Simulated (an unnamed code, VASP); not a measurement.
# One calculation of MnSb, two programs

Contents of POSCAR:

```
MnSb
1.0
    0.0000000000      2.7950160000      2.7950160000
    2.7950160000      0.0000000000      2.7950160000
    2.7950160000      2.7950160000      0.0000000000
Sb Mn
1 1
Direct
    0.5000000000      0.5000000000      0.5000000000
    0.0000000000      0.0000000000      0.0000000000
```

File INCAR.step1:

```
SYSTEM = MnSb
  ALGO = Normal
  EDIFF = 1E-5
  ENCUT = 520
  GGA = PE
  ISIF = 2
  ISMEAR = -1
  ISPIN = 2
  LASPH = .True.
  LMAXMIX = 4
  LORBIT = 11
  LREAL = .False.
  LWAVE = .True.
  MAGMOM = 0 4
  NBANDS = 20
  NELM = 150
  PREC = Accurate
  SIGMA = 0.05
```

Contents of INCAR.step2:

```
SYSTEM = MnSb
  AEXX = 0.25
  ALGO = Normal
  EDIFF = 1E-7
  ENCUT = 520
  GGA = PE
  HFSCREEN = 0.2
  ISIF = 2
  ISMEAR = -1
  ISPIN = 2
  ISTART = 1
  LASPH = .True.
  LCHARG = .True.
  LELF = .True.
  LHFCALC = .True.
  LMAXMIX = 4
  LORBIT = 11
  LREAL = .False.
  LVHAR = .True.
  LWAVE = .False.
  MAGMOM = 0 4
  NBANDS = 20
  NELM = 150
  PREC = Accurate
  PRECFOCK = Normal
  SIGMA = 0.05
```

KPOINTS

```
k-points
0
Gamma
  4 4 4
  0 0 0
```

Contents of input.yaml:

```yaml
crystal:
  lattice:
    - [0.0, 2.795016, 2.795016]
    - [2.795016, 0.0, 2.795016]
    - [2.795016, 2.795016, 0.0]
  atoms:
    - { symbol: Sb, position: [0.5, 0.5, 0.5] }
    - { symbol: Mn, position: [0.0, 0.0, 0.0], spin: 4.0 }
hamiltonian:
  xc: { exchange: pbe, correlation: pbe, exx: { coeff: 0.25, omega: 0.2 } }
  pseudopotentials: { kind: paw }
magnetization:
  spin_polarized: true
kpoints:
  mp_grid: { grid: [4, 4, 4] }
scf:
  occupations: { method: fermi_dirac, width: 0.05 }
output:
  forces: true
  stress: true
  eigenvalues: true
```

Alike in both runs: task single point; functional PBE-based screened hybrid with 25 % exact exchange with a share of 0.25 of exact exchange and HFSCREEN = 0.2; k mesh 4 × 4 × 4; occupations fermi-dirac, width 0.05 eV; collinear spin.

|  | VASP | unnamed code |
| --- | --- | --- |
| version | VASP 6.6.1 | unnamed code |
| potentials or method | VASP PAW PBE potentials, release 64 (Sb, Mn_pv) | unnamed-code PAW |
| plane-wave cutoff (eV) | 520 | 420 |
| valence electrons in the cell | 18 | 30 |

VASP gave:

| Quantity | Value |
| --- | --- |
| gap on the k mesh at the Fermi level (eV) | none |
| pressure (GPa) | 4.2 |
| net moment per atom (μB) | 2.05 |
| size of the moment on the site where the two differ most (μB) | 0.25 |

Task: Which values does the unnamed code return?

Result: gap on the k mesh at the Fermi level (eV): none; pressure (GPa): 4.8; net moment per atom (μB): 2.05; size of the moment on the site where the two differ most (μB): 0.22.

VASP's potentials were made for PBE, not for PBE-based screened hybrid with 25 % exact exchange. Site moments also hang on the region over which each program counts them. A gap of «none» marks a metal or a gap that the smearing closes. VASP's potentials hold 18 valence electrons a cell and the unnamed code's 30, so a difference there can come from the potentials and not from the codes.

The k mesh is coarse, so the values compare programs but aren't converged. Spin-orbit coupling is off throughout. Noted on the unnamed code's run: the magnetic or orbital state may not be the lowest.

How long it took:

|  | VASP | unnamed code |
| --- | --- | --- |
| wall time | not given | 17 s |
| run on | 1 core | 2 threads |
| processor | Intel Xeon Platinum 8488C (Sapphire Rapids) | Arm Neoverse V2 |
| launch command | `mpirun -np 1 vasp_std > vasp.out` | `dft run input.yaml --threads 2 --pin off --max-ram 5632MiB --backend cpu --events-out ev --progress --plain --runs-dir out` |

Each run was timed once on a host shared with other jobs, which can slow it. A run may also have computed things that aren't shown. The unnamed code was a development build. These times show the scale of the cost.
